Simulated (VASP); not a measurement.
A run of VASP 6.6.1:

Contents of INCAR:

```
SYSTEM = Bi
ALGO     = Normal         ! electronic algorithm
DIPOL    = 0.5 0.5 0.500
EDIFF    = 1E-7           ! SCF threshold, eV
ENCUT    = 520            ! plane-wave cutoff, eV
GGA      = PE             ! functional
IDIPOL   = 3            
ISIF     = 2              ! what is computed and relaxed
ISMEAR   = 0              ! smearing method
LASPH    = .TRUE.         ! aspherical terms in the spheres
LCHARG   = .TRUE.         ! write CHGCAR
LDIPOL   = .TRUE.       
LELF     = .TRUE.         ! ELF
LREAL    = .FALSE.        ! projectors in reciprocal space
LVACPOTAV= .TRUE.       
LVHAR    = .TRUE.       
LWAVE    = .FALSE.        ! write WAVECAR
NBANDS   = 22             ! bands
NELM     = 100            ! most SCF steps
PREC     = Accurate       ! precision mode
SIGMA    = 0.02           ! smearing width, eV
```

KPOINTS

```
k-points
0
G
  9 9 1
  0 0 0
```

File POSCAR:

```
Bi
1.0
    4.1400000000      0.0000000000      0.0000000000
   -2.0700000000      3.5853451717      0.0000000000
    0.0000000000      0.0000000000     28.0000000000
Bi
2
Direct
    0.3333333333      0.6666666667      0.5131964286
    0.6666666667      0.3333333333      0.4868035714
```

Potentials or basis: VASP PAW PBE potentials, release 64 (Bi_d).

The run is started by

```bash
$ cat potpaw_PBE.64/Bi_d/POTCAR > POTCAR
$ mpirun -np 1 vasp_std > vasp.out
```

Hardware: 1 thread of Intel(R) Xeon(R) 6975P-C (Granite Rapids), with other jobs on the host.

How long does it take, and how much memory?

Wall time 87 s on 1 thread of Intel(R) Xeon(R) 6975P-C (Granite Rapids), with other jobs on the host, peak memory 0.52 GiB. Counts: scf iterations 22, k points 12.
